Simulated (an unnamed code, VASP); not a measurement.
# ZnCu in VASP and in the unnamed code

INCAR

```
SYSTEM = ZnCu
PREC = Accurate ; ENCUT = 520
EDIFF = 1E-6 ; ISMEAR = 0
SIGMA = 0.15 ; LREAL = .False.
LASPH = .True. ; NELM = 100
ALGO = Fast ; ISIF = 2
LWAVE = .False. ; LCHARG = .False.
GGA = PS ; NBANDS = 18
```

The input KPOINTS:

```
regular mesh
0
Gamma
  16 16 16
  0 0 0
```

Contents of POSCAR:

```
ZnCu
1.0
    3.1258116152      0.0000000000      0.0000000000
    0.0000000000      3.3438914954      0.0000000000
    0.0000000000      0.0000000000      2.9077317351
Zn Cu
1 1
Direct
    0.5000000000      0.5000000000      0.5000000000
    0.0000000000      0.0000000000      0.0000000000
```

Input for the unnamed code:

```yaml
crystal:
  lattice:
    - [3.1258116152, 0.0, 0.0]
    - [0.0, 3.3438914954, 0.0]
    - [0.0, 0.0, 2.9077317351]
  atoms:
    - { symbol: Zn, position: [0.5, 0.5, 0.5] }
    - { symbol: Cu, position: [0.0, 0.0, 0.0] }
basis:
  ecutwfc: 520.0
kpoints:
  mp_grid: { grid: [16, 16, 16] }
hamiltonian:
  xc: pbesol
  pseudopotentials: { kind: paw }
scf:
  occupations: { method: gaussian, width: 0.15 }
output:
  forces: true
  stress: true
  eigenvalues: true
```

Change from the starting cell: normal strain along x +0.0750, normal strain along y +0.1500.

Alike in both runs: task single point; functional PBEsol; k mesh 16 × 16 × 16; occupations gaussian, width 0.15 eV; no spin polarisation.

|  | VASP | unnamed code |
| --- | --- | --- |
| version | VASP 6.6.1 | unnamed code |
| potentials or method | VASP PAW PBE potentials, release 64 (Zn, Cu) | scalar-relativistic, plane waves, PAW |
| plane-wave cutoff (eV) | 520 | 520 |
| valence electrons in the cell | 23 | 31 |

```csv
,VASP,unnamed code,unnamed code less VASP
gap on the k mesh at the Fermi level (eV),none,none,-
pressure (GPa),-16.1,-16.8,-0.76
"traceless stress, the component that is largest in VASP (GPa)",0.75,0.72,-0.027
```

VASP's potentials were made for PBE, not for PBEsol. A gap of «none» marks a metal or a gap that the smearing closes. VASP's potentials hold 23 valence electrons a cell and the unnamed code's 31, so a difference there can come from the potentials and not from the codes.

How long it took:

- unnamed code: 53 s of wall time on 1 thread of an Arm Neoverse N1, started by `dft run input.yaml --threads 1 --pin off --max-ram 2048MiB --backend cpu --events-out ev --progress --plain --runs-dir out`.

Each run was timed once on a host shared with other jobs, which can slow it. A time includes anything else that the run computed. The unnamed code was a development build. These times show the scale of the cost.
